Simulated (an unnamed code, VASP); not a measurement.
**InP: VASP beside the unnamed code**

The input POSCAR:

```
InP
1.0
    0.0000000000      2.7476198683      2.7476198683
    2.7476198683      0.0000000000      2.7476198683
    2.7476198683      2.7476198683      0.0000000000
In P
1 1
Direct
    0.0000000000      0.0000000000      0.0000000000
    0.5000000000      0.5000000000      0.5000000000
```

INCAR.step1

```
ALGO = Normal
EDIFF = 1E-4
ENCUT = 520
GGA = PE
ISMEAR = 0
LASPH = True
LCHARG = False
LREAL = False
LWAVE = True
NBANDS = 16
NELM = 80
PREC = Accurate
SIGMA = 0.05
```

File INCAR.step2:

```
ALGO = Normal
EDIFF = 1E-6
ENCUT = 520
ISIF = 2
ISMEAR = 0
ISTART = 1
LASPH = True
LCHARG = False
LMIXTAU = True
LREAL = False
LWAVE = False
METAGGA = R2SCAN
NBANDS = 16
NELM = 80
PREC = Accurate
SIGMA = 0.05
```

The input KPOINTS:

```
k-points
0
Gamma
  14 14 14
```

Input for the unnamed code:

```yaml
crystal:
  lattice:
    - [0.0, 2.7476198683, 2.7476198683]
    - [2.7476198683, 0.0, 2.7476198683]
    - [2.7476198683, 2.7476198683, 0.0]
  atoms:
    - { symbol: In, position: [0.0, 0.0, 0.0] }
    - { symbol: P, position: [0.5, 0.5, 0.5] }
basis:
  ecutwfc: 500
  ecutrho_ratio: 4
kpoints:
  mp_grid: { grid: [14, 14, 14] }
hamiltonian:
  xc: r2scan
scf:
  occupations: { method: gaussian, width: 0.05 }
output:
  forces: true
  stress: true
  eigenvalues: true
```

Alike in both runs: task single point; functional r2SCAN; k mesh 14 × 14 × 14; occupations gaussian, width 0.05 eV; no spin polarisation.

|  | VASP | unnamed code |
| --- | --- | --- |
| version | VASP 6.6.1 | unnamed code |
| potentials or method | VASP PAW PBE potentials, release 64 (In_d, P) | scalar-relativistic, plane waves, PAW |
| plane-wave cutoff (eV) | 520 | 500 |
| valence electrons in the cell | 18 | 18 |

```tsv
	VASP	unnamed code	unnamed code less VASP
gap on the k mesh at the Fermi level (eV)	none	none	-
pressure (GPa)	0.0	0.0	-0.02
```

VASP's potentials were made for PBE, not for r2SCAN. A gap of «none» marks a metal or a gap that the smearing closes. With one functional, cell and mesh, what is left measures potentials, basis and numerics.

Run times:

- unnamed code: 6.6 s of wall time on 1 thread of an Intel Xeon at 2.7 GHz, started by `dft run input.yaml --threads 1 --pin off --max-ram 2560MiB --backend cpu --events-out ev --progress --plain --runs-dir out`.

Each time is that of a single run on a host shared with other jobs, which can slow it. A run may also have computed things that aren't shown. The unnamed code was a development build. These times show the scale of the cost.
